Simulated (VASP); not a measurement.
# Gd (Fm-3m) in VASP: further runs

The runs below take Gd through single point, with PBEsol.

Program: VASP 6.6.1. These are calculated values, not measurements. Logs are shortened: lines on timing, memory, paths and dates and some standing lists are left out, and cuts for length are marked.

## Step 1: The cell of the first run

It takes space group Fm-3m (No. 225, cubic). The conventional cell has a = 4.956 Å, b = 4.956 Å, c = 4.956 Å, α = 90.00°, β = 90.00°, γ = 90.00°. Gd (site symmetry m-3m) has 12 Gd at 3.50 Å within 4.6 Å.

This isn't the form of Gd at room conditions, which is hcp.

## Step 2: Single point, PBEsol, collinear spin, ferromagnetic start

Contents of INCAR:

```
ALGO = Normal ; EDIFF = 1E-6
ENCUT = 520 ; GGA = PS
ISIF = 2 ; ISMEAR = -1
ISPIN = 2 ; LASPH = T
LCHARG = F ; LMAXMIX = 6
LORBIT = 11 ; LREAL = F
LWAVE = F ; MAGMOM = 4.9
NBANDS = 19 ; NELM = 150
PREC = Accurate ; SIGMA = 0.1
```

Contents of KPOINTS:

```
k-points
0
Gamma
  10 10 10
```

Contents of POSCAR:

```
Gd
1.0
    0.0000000000      2.4779489007      2.4779489007
    2.4779489007      0.0000000000      2.4779489007
    2.4779489007      2.4779489007      0.0000000000
Gd
1
Direct
    0.0000000000      0.0000000000      0.0000000000
```

Potentials or basis: VASP PAW PBE potentials, release 64 (Gd).

Launch:

```console
> cat potpaw_PBE.64/Gd/POTCAR > POTCAR
> mpirun -np 1 vasp_std > vasp.out
```

OUTCAR:

```text
EDIFF = 1E-6
   ENCUT = 520
   GGA = PS
   ISIF = 2
   ISMEAR = -1
   ISPIN = 2
   LASPH = T
   LORBIT = 11
   LREAL = F
   NELM = 150
   PREC = Accurate

 ion  position               nearest neighbor table
   1  0.000  0.000  0.000-

  LATTYP: Found a face centered cubic cell.
 ALAT       =     4.9558978014

  Lattice vectors:

 A1 = (   0.0000000000,   2.4779489007,   2.4779489007)
 A2 = (   2.4779489007,   0.0000000000,   2.4779489007)
 A3 = (   2.4779489007,   2.4779489007,   0.0000000000)

Analysis of symmetry for initial positions (statically):
=====================================================================
 Subroutine PRICEL returns:
 Original cell was already a primitive cell.

 Routine SETGRP: Setting up the symmetry group for a
 face centered cubic supercell.

 Subroutine GETGRP returns: Found 48 space group operations
 (whereof 48 operations were pure point group operations)
 out of a pool of 48 trial point group operations.

The static configuration has the point symmetry O_h .

Analysis of symmetry for dynamics (positions and initial velocities):
=====================================================================
 Subroutine PRICEL returns:
 Original cell was already a primitive cell.

 Routine SETGRP: Setting up the symmetry group for a
 face centered cubic supercell.

 Subroutine GETGRP returns: Found 48 space group operations
 (whereof 48 operations were pure point group operations)
 out of a pool of 48 trial point group operations.

The dynamic configuration has the point symmetry O_h .

Analysis of structural, dynamic, and magnetic symmetry:
=====================================================================
 Subroutine PRICEL returns:
 Original cell was already a primitive cell.

 Routine SETGRP: Setting up the symmetry group for a
 face centered cubic supercell.

 Subroutine GETGRP returns: Found 48 space group operations
 (whereof 48 operations were pure point group operations)
 out of a pool of 48 trial point group operations.

The overall configuration has the point symmetry O_h .

 Subroutine INISYM returns: Found 48 space group operations
 (whereof 48 operations are pure point group operations),
 and found     1 'primitive' translations

----------------------------------------------------------------------------------------

                                     Primitive cell

  volume of cell :      30.4304

  direct lattice vectors                    reciprocal lattice vectors
     0.000000000  2.477948901  2.477948901    -0.201779786  0.201779786  0.201779786
     2.477948901  0.000000000  2.477948901     0.201779786 -0.201779786  0.201779786
     2.477948901  2.477948901  0.000000000     0.201779786  0.201779786 -0.201779786

  length of vectors
     3.504348942  3.504348942  3.504348942     0.349492842  0.349492842  0.349492842

  position of ions in fractional coordinates (direct lattice)
     0.000000000  0.000000000  0.000000000

  ion indices of the primitive-cell ions
   primitive index   ion index
                 1           1

----------------------------------------------------------------------------------------

 KPOINTS: k-points

Automatic generation of k-mesh.
 Grid dimensions read from file:
 generate k-points for:   10   10   10

 Generating k-lattice:

  Cartesian coordinates                     Fractional coordinates (reciprocal lattice)
    -0.020177979  0.020177979  0.020177979     0.100000000  0.000000000  0.000000000
     0.020177979 -0.020177979  0.020177979     0.000000000  0.100000000  0.000000000
     0.020177979  0.020177979 -0.020177979     0.000000000  0.000000000  0.100000000

  Length of vectors
     0.034949284  0.034949284  0.034949284

  Shift w.r.t. Gamma in fractional coordinates (k-lattice)
     0.000000000  0.000000000  0.000000000

 Subroutine IBZKPT returns following result:
 ===========================================

 Found     47 irreducible k-points:

 Following reciprocal coordinates:
            Coordinates               Weight
  0.000000  0.000000  0.000000      1.000000
  0.100000  0.000000  0.000000      8.000000
  0.200000  0.000000  0.000000      8.000000
  0.300000  0.000000  0.000000      8.000000
  0.400000  0.000000  0.000000      8.000000
  0.500000  0.000000  0.000000      4.000000
[... 16 lines left out ...]
  0.300000  0.300000  0.000000      6.000000
  0.400000  0.300000  0.000000     24.000000
 [... further k-points ...]
   k-points           NKPTS =     47   k-points in BZ     NKDIM =     47   number of bands    NBANDS=     19
   number of dos      NEDOS =    301   number of ions     NIONS =      1
   total plane-waves  NPLWV =  21952
   dimension x,y,z NGX =    28 NGY =   28 NGZ =   28
   dimension x,y,z NGXF=    56 NGYF=   56 NGZF=   56
   ions per type =               1
   NGX,Y,Z   is equivalent  to a cutoff of  13.28, 13.28, 13.28 a.u.
   NGXF,Y,Z  is equivalent  to a cutoff of  26.57, 26.57, 26.57 a.u.
 SYSTEM =  unknown system
   PREC   = accura    normal or accurate (medium, high low for compatibility)
   ISTART =      0    job   : 0-new  1-cont  2-samecut
   ICHARG =      2    charge: 1-file 2-atom 10-const
   ISPIN  =      2    spin polarized calculation?
   LNONCOLLINEAR =      F non collinear calculations
   LSORBIT =      F    spin-orbit coupling
   LASPH  =      T    aspherical Exc in radial PAW
   ENCUT  =  520.0 eV  38.22 Ry    6.18 a.u.   6.52  6.52  6.52*2*pi/ulx,y,z
   NELM   =    150;   NELMIN=  2; NELMDL= -5     # of ELM steps
   EDIFF  = 0.1E-05   stopping-criterion for ELM
   LREAL  =      F    real-space projection
   EDIFFG = 0.1E-04   stopping-criterion for IOM
   NSW    =      0    number of steps for IOM
   IBRION =     -1    ionic relax: 0-MD 1-quasi-New 2-CG
   NFREE  =      0    steps in history (QN), initial steepest desc. (CG)
   ISIF   =      2    stress and relaxation
   ISYM   =      2    0-nonsym 1-usesym 2-fastsym
   POTIM  = 0.5000    time-step for ionic-motion
   TEBEG  =    0.0;   TEEND  =   0.0 temperature during run
   PSTRESS=    0.0 pullay stress
   NELECT =      18.0000    total number of electrons
   NUPDOWN=      -1.0000    fix difference up-down
   EMIN   =  10.00;   EMAX   =-10.00  energy-range for DOS
   EFERMI =   0.00;   METHOD = LEGACY
   ISMEAR =    -1;   SIGMA  =   0.10  broadening in eV -4-tet -1-fermi 0-gaus
   EFERMI_NEDOS =   21; number of points for ismear=-14 and -15
   IALGO  =     38    algorithm
   IMIX   =      4    mixing-type and parameters
     AMIX     =   0.40;   BMIX     =  1.00
     AMIX_MAG =   1.60;   BMIX_MAG =  1.00
  volume/ion in A,a.u.               =      30.43       205.35
  Fermi-wavevector in a.u.,A,eV,Ry     =   1.374242  2.596941 25.695174  1.888542
  Thomas-Fermi vector in A             =   2.499687
   LORBIT       =     11    0 simple, 1 ext, 2 COOP (PROOUT), +10 PAW based schemes
   GGA     = PS    functional components
   LHFCALC =     F    Hartree Fock is set to
   AEXX    =    0.0000 exact exchange contribution
   IVDW    =     0    specifies the selected vdW correction
   LEPSILON=     F    determine dielectric tensor
   LRPA    =     F    only Hartree local field effects (RPA)
 spin polarized calculation
  energy-cutoff  :      520.00
  volume of cell :       30.43
 maximum number of plane-waves:       869
 NGX is ok and might be reduce to    28

 number of electron      18.0000006 magnetization       7.3136437

 Free energy of the ion-electron system (eV)
  ---------------------------------------------------
  ext. energy  EPLUGINS =         0.00000000
  ---------------------------------------------------
  free energy    TOTEN  =       -12.03578665 eV

  energy without entropy =      -11.96807595  energy(sigma->0) =      -12.00193130

 E-fermi :   3.2621     XC(G=0): -10.4984

 val. band max:        3.2073379297   @ k =   0.4000   0.2000   0.1000
 cond. band min:       3.2814951227   @ k =   0.5000   0.3000   0.1000
 fundamental gap:      0.0741571930
 Fermi energy:         3.2620612286

 spin component 1

 k-point     1 :       0.0000    0.0000    0.0000
  band No.  band energies     occupation
      1     -41.7678      1.00000
      2     -18.7168      1.00000
      3     -18.7168      1.00000
      4     -18.7168      1.00000
      5      -1.8741      1.00000
      6      -1.3469      1.00000
[... 11 lines left out ...]
     18      12.7081      0.00000
     19      16.2750      0.00000

 k-point     2 :       0.1000    0.0000    0.0000
  band No.  band energies     occupation
      1     -41.7593      1.00000
      2     -18.8112      1.00000
      3     -18.7283      1.00000
      4     -18.7283      1.00000
      5      -1.5782      1.00000
      6      -1.3381      1.00000
[... 11 lines left out ...]
     18      13.3169      0.00000
     19      15.1305      0.00000

 k-point     3 :       0.2000    0.0000    0.0000
  band No.  band energies     occupation
      1     -41.7368      1.00000
      2     -19.0509      1.00000
      3     -18.7585      1.00000
      4     -18.7585      1.00000
      5      -1.3192      1.00000
      6      -1.2730      1.00000
[... 11 lines left out ...]
     18      13.3922      0.00000
     19      15.2172      0.00000

 k-point     4 :       0.3000    0.0000    0.0000
  band No.  band energies     occupation
      1     -41.7089      1.00000
      2     -19.3330      1.00000
      3     -18.7955      1.00000
      4     -18.7955      1.00000
      5      -1.3182      1.00000
      6      -1.2450      1.00000
[... 407 lines left out ...]
     18      13.9348      0.00000
     19      16.0154      0.00000

 k-point    23 :       0.3000    0.3000    0.0000
  band No.  band energies     occupation
      1     -41.6895      1.00000
      2     -19.3023      1.00000
      3     -18.9328      1.00000
      4     -18.9328      1.00000
      5      -1.2541      1.00000
      6      -1.2426      1.00000
[... 11 lines left out ...]
     18      15.9047      0.00000
     19      15.9047      0.00000

 k-point    24 :       0.4000    0.3000    0.0000
  band No.  band energies     occupation
      1     -41.6716      1.00000
      2     -19.4186      1.00000
      3     -18.9992      1.00000
      4     -18.9688      1.00000
      5      -1.2553      1.00000
      6      -1.2505      1.00000
[... 11 lines left out ...]
     18      13.7575      0.00000
     19      14.9764      0.00000

 [... further k-points ...]

 spin component 2

 k-point     1 :       0.0000    0.0000    0.0000
  band No.  band energies     occupation
      1     -38.6291      1.00000
      2     -16.3687      1.00000
      3     -16.3687      1.00000
      4     -16.3687      1.00000
      5      -1.1648      1.00000
      6       3.6596      0.01844
[... 11 lines left out ...]
     18      13.6430      0.00000
     19      16.9970      0.00000

 k-point     2 :       0.1000    0.0000    0.0000
  band No.  band energies     occupation
      1     -38.6183      1.00000
      2     -16.4863      1.00000
      3     -16.3825      1.00000
      4     -16.3825      1.00000
      5      -0.8508      1.00000
      6       3.6286      0.02497
[... 11 lines left out ...]
     18      14.2381      0.00000
     19      15.8077      0.00000

 k-point     3 :       0.2000    0.0000    0.0000
  band No.  band energies     occupation
      1     -38.5900      1.00000
      2     -16.7816      1.00000
      3     -16.4185      1.00000
      4     -16.4185      1.00000
      5      -0.0341      1.00000
      6       3.5687      0.04449
[... 11 lines left out ...]
     18      14.1239      0.00000
     19      16.1730      0.00000

 k-point     4 :       0.3000    0.0000    0.0000
  band No.  band energies     occupation
      1     -38.5547      1.00000
      2     -17.1250      1.00000
      3     -16.4625      1.00000
      4     -16.4625      1.00000
      5       0.8829      1.00000
      6       3.6346      0.02353
[... 407 lines left out ...]
     18      14.8997      0.00000
     19      16.9635      0.00000

 k-point    23 :       0.3000    0.3000    0.0000
  band No.  band energies     occupation
      1     -38.5302      1.00000
      2     -17.0855      1.00000
      3     -16.6300      1.00000
      4     -16.6300      1.00000
      5       1.4222      1.00000
      6       3.0130      0.92351
[... 11 lines left out ...]
     18      16.9890      0.00000
     19      16.9893      0.00000

 k-point    24 :       0.4000    0.3000    0.0000
  band No.  band energies     occupation
      1     -38.5075      1.00000
      2     -17.2245      1.00000
      3     -16.7109      1.00000
      4     -16.6731      1.00000
      5       1.7729      1.00000
      6       2.9072      0.97205
[... 11 lines left out ...]
     18      14.9029      0.00000
     19      16.0795      0.00000

 [... further k-points ...]

------------------------ aborting loop because EDIFF is reached ----------------------------------------

  FORCE on cell =-STRESS in cart. coord.  units (eV):
  Direction    XX          YY          ZZ          XY          YZ          ZX
  --------------------------------------------------------------------------------------
  -------------------------------------------------------------------------------------
  Total        0.0939167      0.0939167      0.0939167     -0.0000000      0.0000000     -0.0000000
  in kB        4.9447710      4.9447710      4.9447710     -0.0000000      0.0000000     -0.0000000
  external PRESSURE =       4.9447710 kB  Pullay stress =       0.0000000 kB

 VOLUME and BASIS-vectors are now :
 -----------------------------------------------------------------------------
  energy-cutoff  :      520.00
  volume of cell :       30.43
      direct lattice vectors                 reciprocal lattice vectors
     0.000000000  2.477948901  2.477948901    -0.201779786  0.201779786  0.201779786
     2.477948901  0.000000000  2.477948901     0.201779786 -0.201779786  0.201779786
     2.477948901  2.477948901  0.000000000     0.201779786  0.201779786 -0.201779786

 POSITION                                       TOTAL-FORCE (eV/Angst)
 -----------------------------------------------------------------------------------
      0.00000      0.00000      0.00000         0.000000      0.000000     -0.000000
 -----------------------------------------------------------------------------------
    total drift:                               -0.000000     -0.000000     -0.000000

  FREE ENERGIE OF THE ION-ELECTRON SYSTEM (eV)
  ---------------------------------------------------
  free  energy   TOTEN  =       -12.0357866541 eV

  energy  without entropy=      -11.9680759496  energy(sigma->0) =      -12.00193130

 total charge

# of ion       s       p       d       f       tot
--------------------------------------------------
    1        2.077   5.536   0.620   6.999  15.232

 magnetization (x)

# of ion       s       p       d       f       tot
--------------------------------------------------
    1        0.003  -0.052   0.146   6.786   6.884
```

Run time: 1.9 min. Hardware: 1 thread of Intel Xeon 8481C, shared host; peak memory 0.21 GiB.

What came out:

```yaml
Free_energy: -12.0358 eV
Pressure: 0.5 GPa
Net_moment: 7.31 μB per cell
Site_moments: Gd +6.88 μB
Valence_electrons_inside_the_program's_atomic_spheres: Gd 15.23
```

Levels at points of the mesh, in eV from the Fermi level:
Spin up:
| k point | band 10 | band 11 | band 12 | band 13 | band 14 | band 15 | band 16 | band 17 |
| --- | --- | --- | --- | --- | --- | --- | --- | --- |
| (0.00, 0.00, 0.00) | -4.40 | -4.40 | -4.40 | 1.45 | 1.45 | 1.45 | 3.93 | 3.93 |
| (0.50, 0.00, 0.00) | -4.42 | -4.39 | -2.56 | 1.26 | 1.26 | 1.27 | 5.82 | 5.82 |
| (0.50, 0.50, 0.00) | -4.44 | -4.42 | -2.43 | -1.60 | 2.93 | 5.85 | 6.39 | 6.39 |
Spin down:
```csv
k point,band 1,band 2,band 3,band 4,band 5,band 6,band 7,band 8,band 9,band 10
"(0.00, 0.00, 0.00)",-41.89,-19.63,-19.63,-19.63,-4.43,0.40,0.64,0.64,0.64,0.95
"(0.50, 0.00, 0.00)",-41.78,-20.75,-19.77,-19.77,-1.79,0.43,0.66,0.66,0.71,0.88
"(0.50, 0.50, 0.00)",-41.74,-20.67,-20.02,-20.02,-1.79,-0.80,0.70,0.70,0.70,0.70
```

Caveat: the PAW data sets were made with another functional, which shifts forces and pressure a little; spin-orbit coupling is left out, which moves the levels of the heavy elements; semilocal functionals describe open f shells poorly, which spoils levels, moments and volumes.

## Step 3: Single point, PBEsol, collinear spin, ferromagnetic start

This run uses another cell than the first one, of 31.81 Å³/atom.

Contents of INCAR:

```
PREC = Accurate ; ENCUT = 520
EDIFF = 1E-6 ; ISMEAR = -1
SIGMA = 0.1 ; LREAL = False
LASPH = True ; NELM = 150
ALGO = Normal ; ISIF = 2
LWAVE = False ; LCHARG = True
ISPIN = 2 ; MAGMOM = 4.9
LORBIT = 11 ; LMAXMIX = 6
GGA = PS ; LELF = True
LVHAR = True ; NBANDS = 19
```

Contents of KPOINTS:

```
Automatic mesh
0
Gamma
  10 10 10
```

Contents of POSCAR:

```
Gd
1.0
    0.0000000000      2.5149386660      2.5149386660
    2.5149386660      0.0000000000      2.5149386660
    2.5149386660      2.5149386660      0.0000000000
Gd
1
Direct
    0.0000000000      0.0000000000      0.0000000000
```

Potentials or basis: VASP PAW PBE potentials, release 64 (Gd).

Launch:

```console
> cat potpaw_PBE.64/Gd/POTCAR > POTCAR
> mpirun -np 1 vasp_std > vasp.out
```

It took 2.4 min on 1 thread of Intel Xeon 8481C, shared host; peak memory 0.21 GiB.

The run converged. Its results:

```yaml
Free_energy: -12.0332 eV
Pressure: -0.9 GPa
Net_moment: 7.35 μB per cell
Site_moments: Gd +6.89 μB
Valence_electrons_inside_the_program's_atomic_spheres: Gd 15.21
```

Levels at points of the mesh, in eV from the Fermi level:
Spin up:
| k point | band 11 | band 12 | band 13 | band 14 | band 15 | band 16 |
| --- | --- | --- | --- | --- | --- | --- |
| (0.00, 0.00, 0.00) | -4.47 | -4.47 | 1.41 | 1.41 | 1.41 | 3.77 |
| (0.50, 0.00, 0.00) | -4.46 | -2.51 | 1.07 | 1.23 | 1.23 | 5.55 |
| (0.50, 0.50, 0.00) | -4.48 | -2.32 | -1.51 | 2.65 | 5.58 | 6.08 |
Spin down:
```
           k point  band 1  band 2  band 3  band 4  band 5  band 6  band 7  band 8  band 9  band 10
(0.00, 0.00, 0.00)  -41.95  -19.75  -19.75  -19.75   -4.38    0.37    0.59    0.59    0.59     0.88
(0.50, 0.00, 0.00)  -41.85  -20.72  -19.87  -19.87   -1.72    0.40    0.61    0.61    0.64     0.80
(0.50, 0.50, 0.00)  -41.82  -20.66  -20.09  -20.09   -1.66   -0.68    0.64    0.64    0.64     0.64
```

Caveat: the PAW data sets were made with another functional, which shifts forces and pressure a little; spin-orbit coupling is left out, which moves the levels of the heavy elements; semilocal functionals describe open f shells poorly, which spoils levels, moments and volumes.

## Step 4: Single point, PBEsol, collinear spin, ferromagnetic start

This run uses another cell than the first one, of 33.20 Å³/atom.

Contents of INCAR:

```
PREC = Accurate
ENCUT = 520
EDIFF = 1E-7
ISMEAR = -1
SIGMA = 0.1
LREAL = F
LASPH = T
NELM = 150
ALGO = Normal
ISIF = 2
LWAVE = F
LCHARG = F
ISPIN = 2
MAGMOM = 4.9
LORBIT = 11
LMAXMIX = 6
GGA = PS
NBANDS = 19
```

KPOINTS is that of step 3.

Contents of POSCAR:

```
Gd
1.0
    0.0000000000      2.5508712159      2.5508712159
    2.5508712159      0.0000000000      2.5508712159
    2.5508712159      2.5508712159      0.0000000000
Gd
1
Direct
    0.0000000000      0.0000000000      0.0000000000
```

Launch:

```console
> cat potpaw_PBE.64/Gd/POTCAR > POTCAR
> mpirun -np 1 vasp_std > vasp.out
```

Run time: 2.4 min. Hardware: 1 thread of Intel Xeon 8481C, shared host; peak memory 0.21 GiB.

The run converged. Its results:

```yaml
Free_energy: -12.0197 eV
Pressure: -2.1 GPa
Net_moment: 7.40 μB per cell
Site_moments: Gd +6.90 μB
Valence_electrons_inside_the_program's_atomic_spheres: Gd 15.19
```

Levels at points of the mesh, in eV from the Fermi level:
Spin up:
```
           k point  band 9  band 10  band 11  band 12  band 13  band 14  band 15  band 16  band 17  band 18
(0.00, 0.00, 0.00)   -4.63    -4.53    -4.53    -4.53     1.36     1.36     1.36     3.61     3.61     9.05
(0.50, 0.00, 0.00)   -4.55    -4.55    -4.52    -2.46     0.89     1.20     1.20     5.30     5.30     7.86
(0.50, 0.50, 0.00)   -4.56    -4.56    -4.54    -2.22    -1.43     2.39     5.32     5.79     5.79     8.10
```
Spin down:
```csv
k point,band 3,band 4,band 5,band 6,band 7,band 8
"(0.00, 0.00, 0.00)",-19.86,-19.86,-4.32,0.35,0.54,0.54
"(0.50, 0.00, 0.00)",-19.97,-19.97,-1.65,0.37,0.56,0.56
"(0.50, 0.50, 0.00)",-20.16,-20.16,-1.55,-0.57,0.58,0.59
```

Caveat: the PAW data sets were made with another functional, which shifts forces and pressure a little; spin-orbit coupling is left out, which moves the levels of the heavy elements; semilocal functionals describe open f shells poorly, which spoils levels, moments and volumes. The state reached can hang on the start; a lower one may exist.

(Part 1 of 2 ends here.)
